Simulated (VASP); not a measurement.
Input of a VASP 6.6.1 run:

Contents of INCAR:

```
PREC = Accurate
ENCUT = 400
EDIFF = 1E-6
ISMEAR = 0
SIGMA = 0.05
LREAL = F
LASPH = T
NELM = 120
ALGO = Normal
ISIF = 2
LWAVE = F
LCHARG = F
LDIPOL = T
IDIPOL = 3
DIPOL = 0.5 0.5 0.350
GGA = PE
IVDW = 12
NBANDS = 26
GGA_COMPAT = F
NELMDL = -8
```

File KPOINTS:

```
Automatic mesh
0
Gamma
  6 6 1
```

The input POSCAR:

```
GaSb
1.0
    4.3491655765      0.0000000000      0.0000000000
   -2.1745827882      3.7664878745      0.0000000000
    0.0000000000      0.0000000000     18.9102903910
Ga Sb
2 2
Direct
    0.3333333334      0.6666666667      0.2841546703
    0.1666666666      1.3333333333      0.4625906915
    0.6666666667      0.3333333333      0.2379656741
    0.5000000000      1.0000000000      0.4154671251
```

Potentials or basis: VASP PAW PBE potentials, release 64 (Ga_d, Sb).

Command:

```sh
$ cat potpaw_PBE.64/Ga_d/POTCAR potpaw_PBE.64/Sb/POTCAR > POTCAR
$ mpirun -np 1 vasp_std > vasp.out
```

Problem. Estimate the dispersion energy per atom.

Solution. -0.229 eV.

Problem. Estimate the largest force.

Solution. 0.370 eV/Å.

Problem. What does it give for the band gap on the k mesh?

Solution. 0.31 eV (least direct gap 0.61 eV).

Forces in eV/Å, atoms in the order of the input:
```
Ga   0.000 -0.261  0.012
Ga   0.000  0.206  0.015
Sb   0.000  0.369 -0.018
Sb   0.000 -0.314 -0.009
```

Caveat: the cell differs from its parent crystal (layers slid over each other, then relaxed in part); semilocal functionals underestimate gaps, and a narrow one can read as zero; spin-orbit coupling is left out, which moves the levels of the heavy elements.

Time and hardware: the PBE+D3(BJ) single point behind this (4 atoms in its input) took 2.3 min (wall time) on one MPI rank of Intel Xeon 8481C. The host was shared with other jobs, which can slow a run.
